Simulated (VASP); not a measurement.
Input of a VASP 6.6.1 run:

File INCAR:

```
  ALGO = Normal
  EDIFF = 1E-6
  ENCUT = 1000
  GGA = PE
  GGA_COMPAT = False
  ISIF = 2
  ISMEAR = 0
  IVDW = 13
  LASPH = True
  LCHARG = False
  LREAL = False
  LWAVE = False
  NBANDS = 11
  NELM = 120
  NELMDL = -8
  PREC = Accurate
  SIGMA = 0.005
```

File KPOINTS:

```
k-points
0
Gamma
  1 1 1
```

POSCAR

```
H2S
1.0
   12.3255669104      0.0000000000      0.0000000000
    0.0000000000     12.8255669104      0.0000000000
    0.0000000000      0.0000000000     13.3255669104
S H
1 2
Direct
    0.5294691500      0.5110600700      0.4594833100
    0.5162436300      0.4312875900      0.5244762600
    0.4663476000      0.5742980600      0.5158113300
```

Potentials or basis: VASP PAW PBE potentials, release 64 (S, H_h).

The run is started by

```console
$ cat potpaw_PBE.64/S/POTCAR potpaw_PBE.64/H_h/POTCAR > POTCAR
$ mpirun -np 1 vasp_gam > vasp.out
```

Problem. Predict the dispersion energy per atom.

Solution. -0.005 eV.

Problem. Predict the gap between the frontier levels.

Solution. 5.37 eV.

Problem. What does it give for the largest force?

Solution. 0.089 eV/Å.

Forces on the atoms (eV/Å):
```
S   -0.050  0.009  0.074
H    0.005  0.040 -0.031
H    0.045 -0.050 -0.042
```

Cost: the PBE+D4 single point behind this (3 atoms in its input) needed 7.1 min (wall time) on one MPI rank of Intel Xeon Platinum 8259CL (Skylake/Cascade Lake). The host was shared, so the time is rough.
